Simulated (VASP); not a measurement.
This VASP 6.6.1 run on GaS needs a look.

Contents of INCAR:

```
ALGO = Normal ; EDIFF = 1E-6
EFERMI = MIDGAP ; ENCUT = 330
GGA = CA ; GGA_COMPAT = F
ISMEAR = -5 ; LASPH = T
LCHARG = T ; LREAL = F
LWAVE = F ; NBANDS = 56
NELM = 86 ; PREC = Accurate
SIGMA = 0.03
```

Contents of KPOINTS:

```
Automatic mesh
0
Gamma
  1 1 1
  0 0 0
```

File POSCAR:

```
GaS
1.0
    3.5850000000      0.0000000000      0.0000000000
   -1.7925000000      3.1047010726      0.0000000000
    0.0000000000      0.0000000000     15.5000000000
Ga S
4 4
Direct
    0.6666666667      0.3333333333      0.8300000000
    0.3333333333      0.6666666667      0.3300000000
    0.6666666667      0.3333333333      0.6700000000
    0.3333333333      0.6666666667      0.1700000000
    0.6666666667      0.3333333333      0.4000000000
    0.3333333333      0.6666666667      0.9000000000
    0.6666666667      0.3333333333      0.1000000000
    0.3333333333      0.6666666667      0.6000000000
```

Potentials or basis: VASP PAW LDA potentials, release 64 (Ga_d, S).

Launch:

```bash
$ cat potpaw_LDA.64/Ga_d/POTCAR potpaw_LDA.64/S/POTCAR > POTCAR
$ mpirun -np 1 vasp_std > vasp.out
```

OUTCAR:

```text
EDIFF = 1E-6
   EFERMI = MIDGAP
   ENCUT = 330
   GGA = CA
   ISMEAR = -5
   LASPH = T
   LREAL = F
   NELM = 86
   PREC = Accurate

|       ---->  I REFUSE TO CONTINUE WITH THIS SICK JOB ... BYE!!! <----       |
|                                                                             |
 -----------------------------------------------------------------------------
```

On the terminal:

```text
POSCAR found type information on POSCAR GaS
 POSCAR found :  2 types and       8 ions
[... 18 lines left out ...]

1
```

Problem. What happened, and what is wrong with the input?

Solution. The input was rejected before any iteration. The input holds a flaw that was put in on purpose: tetrahedra on too few k points (ISMEAR = -5; KPAR = left out; k = 1 × 1 × 1).
